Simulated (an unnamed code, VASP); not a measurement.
This is a calculation of TiS2 for VASP 6.6.1.

Contents of POSCAR:

```
TiS2
1.0
    3.4120000000      0.0000000000      0.0000000000
   -1.7060000000      2.9548786777      0.0000000000
    0.0000000000      0.0000000000      5.6950000000
Ti S
1 2
Direct
    0.0000000000      0.0000000000      0.0000000000
    0.6666666667      0.3333333333      0.7500000000
    0.3333333333      0.6666666667      0.2500000000
```

The input INCAR.step1:

```
SYSTEM = TiS2
  PREC = Accurate
  ENCUT = 400
  EDIFF = 1E-5
  ISMEAR = -1
  SIGMA = 0.05
  LREAL = .False.
  LASPH = .True.
  NELM = 120
  ALGO = Normal
  ISIF = 2
  LWAVE = .True.
  GGA = PE
  NBANDS = 19
  GGA_COMPAT = .False.
```

The input INCAR.step2:

```
SYSTEM = TiS2
  PREC = Accurate
  ENCUT = 400
  EDIFF = 1E-6
  ISMEAR = -1
  SIGMA = 0.05
  LREAL = .False.
  LASPH = .True.
  NELM = 120
  ALGO = Normal
  ISIF = 2
  LWAVE = .False.
  LCHARG = .True.
  GGA = PE
  LHFCALC = .True.
  AEXX = 0.4
  HFSCREEN = 0.2
  PRECFOCK = Normal
  LELF = .True.
  LVHAR = .True.
  ISTART = 1
  NBANDS = 19
  GGA_COMPAT = .False.
```

KPOINTS

```
Automatic mesh
0
Gamma
  5 5 3
  0 0 0
```

Potentials or basis: VASP PAW PBE potentials, release 64 (Ti_sv, S).

The run is started by

```sh
$ cat potpaw_PBE.64/Ti_sv/POTCAR potpaw_PBE.64/S/POTCAR > POTCAR
$ cp INCAR.step1 INCAR
$ mpirun -np 1 vasp_std > vasp.out
$ cp INCAR.step2 INCAR
$ mpirun -np 1 vasp_std > vasp.out
```

Q: Set up the same calculation for the unnamed code. Potentials there: unnamed-code PAW.

A: As run (the cutoff follows the program's own potentials):

Contents of input.yaml:

```yaml
crystal:
  lattice:
    - [3.412, 0.0, 0.0]
    - [-1.706, 2.9548786777, 0.0]
    - [0.0, 0.0, 5.695]
  atoms:
    - { symbol: Ti, position: [0.0, 0.0, 0.0] }
    - { symbol: S, position: [0.6666666667, 0.3333333333, 0.75] }
    - { symbol: S, position: [0.3333333333, 0.6666666667, 0.25] }
hamiltonian:
  xc: { exchange: pbe, correlation: pbe, exx: { coeff: 0.4, omega: 0.2 } }
  pseudopotentials: { kind: paw }
kpoints:
  mp_grid: { grid: [5, 5, 3] }
scf:
  occupations: { method: fermi_dirac, width: 0.05 }
output:
  forces: true
  stress: true
  eigenvalues: true
```

Potentials or basis: unnamed-code PAW.

Command:

```bash
$ dft run input.yaml --threads 2 --pin off --max-ram 5632MiB --backend cpu --events-out ev --progress --plain --runs-dir out
```

Both were run:

|  | VASP | unnamed code | unnamed code less VASP |
| --- | --- | --- | --- |
| gap on the k mesh at the Fermi level (eV) | 1.21 | 1.23 | +0.016 |
| least direct gap on the mesh (eV) | 1.76 | 1.77 | +0.012 |
| pressure (GPa) | -2.5 | -2.0 | +0.50 |
| traceless stress, the component that is largest in VASP (GPa) | -0.65 | -0.73 | -0.075 |
| rms of the force components (eV/Å) | 0.335 | 0.332 | -0.0024 |

VASP's potentials were made for PBE, not for PBE-based screened hybrid. Atom by atom the forces differ by 0.002 eV/Å (rms over components).

The k mesh is coarse, so the values compare programs but aren't converged. Noted on the unnamed code's run: odd divisions of the mesh miss points on the zone boundary, where band edges often lie, so the gap on the mesh can be too wide.

Cost of the runs:

|  | VASP | unnamed code |
| --- | --- | --- |
| wall time | not given | 7.3 s |
| run on | 1 core | 2 threads |
| processor | virtual AMD Turin | AMD EPYC 7R13 (Zen 3) |
| GPUs | none | 1 NVIDIA H100 GPU |
| launch command | `mpirun -np 1 vasp_std > vasp.out` | not recorded |

Each run was timed once on a shared host, so it is rough. A time includes anything else that the run computed. The unnamed code was a development build.
